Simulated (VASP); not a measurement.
AgCl: single point with PBE

AgCl:

```
Ag Cl
1.0
     0.00000    2.88094    2.80602
     2.88094    0.00000    2.80602
     2.88094    2.88094    0.00000
Ag Cl
1 1
Direct
  0.48503 0.51497 0.51497
  0.04554 0.95446 0.95446
```

This cell differs from its parent crystal: atoms displaced along a vibrational mode, the cell strained.

* Program: VASP 6.6.1
* Task: single point
* Functional: PBE
* Potentials or basis: VASP PAW PBE potentials, release 64 (Ag, Cl)
* Cutoff: 520 eV
* k mesh: 8 × 8 × 8
* Occupations: gaussian, width 0.05 eV
* Spin: no spin polarisation
* Dipole correction: no
* Further INCAR settings: ALGO = Normal; EDIFF = 1e-06; NBANDS = 16

The pressure is -0.5 GPa and the largest force is 0.343 eV/Å. The band gap on the k mesh is 1.04 eV (least direct gap 1.94 eV).

Forces in eV/Å, atoms in the order of the input:
```
Ag  -0.343  0.000  0.000
Cl   0.343  0.000  0.000
```

Stress tensor (GPa, compression positive):
```
 1.80  0.00  0.00
 0.00 -1.77  0.00
 0.00  0.00 -1.68
```

Levels at points of the mesh, in eV from the valence-band top:
| k point | band 6 | band 7 | band 8 | band 9 | band 10 | band 11 | band 12 | band 13 |
| --- | --- | --- | --- | --- | --- | --- | --- | --- |
| (0.00, 0.00, 0.00) | -2.04 | -1.38 | -1.38 | -0.90 | 1.04 | 10.43 | 10.48 | 10.61 |
| (0.50, 0.00, 0.00) | -1.84 | -1.54 | -0.11 | 0.00 | 4.60 | 6.09 | 7.93 | 8.18 |
| (0.50, 0.50, 0.00) | -1.72 | -1.71 | -1.67 | -1.42 | 2.65 | 7.62 | 8.57 | 11.39 |
| (0.50, 0.00, 0.50) | -1.72 | -1.70 | -1.68 | -1.35 | 2.66 | 7.78 | 8.30 | 11.39 |
| (0.00, 0.50, 0.50) | -1.89 | -1.74 | -1.74 | -1.71 | 2.67 | 8.22 | 8.59 | 11.03 |

It took 38 s on 1 thread of Intel(R) Xeon(R) Platinum 8488C (Sapphire Rapids), on a shared host, peak memory 0.2 GiB.

Caveat: the cell differs from its parent crystal (atoms displaced along a vibrational mode, the cell strained). A k mesh can miss the band edges.
